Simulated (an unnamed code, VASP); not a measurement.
# Ti in VASP and in the unnamed code

File POSCAR:

```
Ti
1.0
    0.0000000000      2.0807500000      2.0807500000
    2.0807500000      0.0000000000      2.0807500000
    2.0807500000      2.0807500000      0.0000000000
Ti
1
Direct
    0.0000000000      0.0000000000      0.0000000000
```

Contents of INCAR.step1:

```
  PREC = Accurate
  ENCUT = 520
  ISMEAR = 0
  SIGMA = 0.15
  LREAL = F
  LASPH = T
  NELM = 80
  NBANDS = 12
  GGA = PE
  ALGO = Normal
  EDIFF = 1E-4
  LWAVE = T
  LCHARG = F
```

The input INCAR.step2:

```
  PREC = Accurate
  ENCUT = 520
  EDIFF = 1E-6
  ISMEAR = 0
  SIGMA = 0.15
  LREAL = F
  LASPH = T
  NELM = 80
  ALGO = Normal
  ISIF = 2
  LWAVE = F
  LCHARG = F
  METAGGA = R2SCAN
  LMIXTAU = T
  NBANDS = 12
  ISTART = 1
```

The input KPOINTS:

```
Automatic mesh
0
Gamma
  20 20 20
```

Input for the unnamed code:

```yaml
crystal:
  lattice:
    - [0.0, 2.08075, 2.08075]
    - [2.08075, 0.0, 2.08075]
    - [2.08075, 2.08075, 0.0]
  atoms:
    - { symbol: Ti, position: [0.0, 0.0, 0.0] }
basis:
  ecutwfc: 500
kpoints:
  mp_grid: { grid: [20, 20, 20] }
hamiltonian:
  xc: r2scan
scf:
  occupations: { method: gaussian, width: 0.15 }
output:
  forces: true
  stress: true
  eigenvalues: true
```

Change from the starting cell: strain +0.025 along x and y, +0.025 along z, atoms carried along.

Alike in both runs: task single point; functional r2SCAN; k mesh 20 × 20 × 20; occupations gaussian, width 0.15 eV; no spin polarisation.

```csv
,VASP,unnamed code
version,VASP 6.6.1,unnamed code
potentials or method,"VASP PAW PBE potentials, release 64 (Ti_sv)","scalar-relativistic, plane waves, PAW"
plane-wave cutoff (eV),520,500
valence electrons in the cell,12,12
```

|  | VASP | unnamed code | unnamed code less VASP |
| --- | --- | --- | --- |
| gap on the k mesh at the Fermi level (eV) | none | none | - |
| pressure (GPa) | -3.5 | -3.9 | -0.36 |

VASP's potentials were made for PBE, not for r2SCAN. A gap of «none» marks a metal or a gap that the smearing closes.

How long it took:

- unnamed code: 6.5 s of wall time on 1 thread of an Arm Neoverse V1, started by `dft run input.yaml --threads 1 --pin off --max-ram 2560MiB --backend cpu --events-out ev --progress --plain --runs-dir out`.

Each time is that of a single run on a shared host, so it is rough. A time includes anything else that the run computed. The unnamed code was a development build. These times show the scale of the cost.
